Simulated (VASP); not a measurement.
A run of VASP 6.6.1 is set up as follows.

The input INCAR:

```
  ALGO = Normal
  DIPOL = 0.5 0.5 0.367
  EDIFF = 1E-6
  ENCUT = 400
  GGA = PE
  GGA_COMPAT = F
  IDIPOL = 3
  ISIF = 2
  ISMEAR = 0
  LASPH = T
  LCHARG = F
  LDIPOL = T
  LREAL = F
  LWAVE = F
  NBANDS = 24
  NELM = 120
  NELMDL = -8
  PREC = Accurate
  SIGMA = 0.1
```

The input KPOINTS:

```
k-points
0
Gamma
  12 12 1
```

The input POSCAR:

```
Ir3S
1.0
    2.7367600872      0.0000000000      0.0000000000
   -1.3683800436      2.3701037596      0.0000000000
    0.0000000000      0.0000000000     19.8425800674
Ir S
3 1
Direct
    0.6666666667      0.3333333333      0.2015866881
    0.3333333333      0.6666666667      0.3110139949
    0.0000000000      0.0000000000      0.4204382716
    0.0000000000      0.1666666667      0.5330510845
```

Potentials or basis: VASP PAW PBE potentials, release 64 (Ir, S).

Run with:

```console
$ cat potpaw_PBE.64/Ir/POTCAR potpaw_PBE.64/S/POTCAR > POTCAR
$ mpirun -np 1 vasp_std > vasp.out
```

Predict the band gap on the k mesh.

zero (an odd number of electrons rules out a gap without spin polarisation).

Estimate the largest force.

0.987 eV/Å.

Forces in eV/Å, atoms in the order of the input:
```
Ir   0.049 -0.078 -0.258
Ir  -0.046 -0.013 -0.160
Ir  -0.425  0.808  0.375
S    0.422 -0.717  0.044
```

Caveat: spin-orbit coupling is left out, which moves the levels of the heavy elements.

The PBE single point behind this (4 atoms in its input) took 3.9 min (wall time) on one MPI rank of Intel Xeon 8481C. The host was shared with other jobs, which can slow a run.
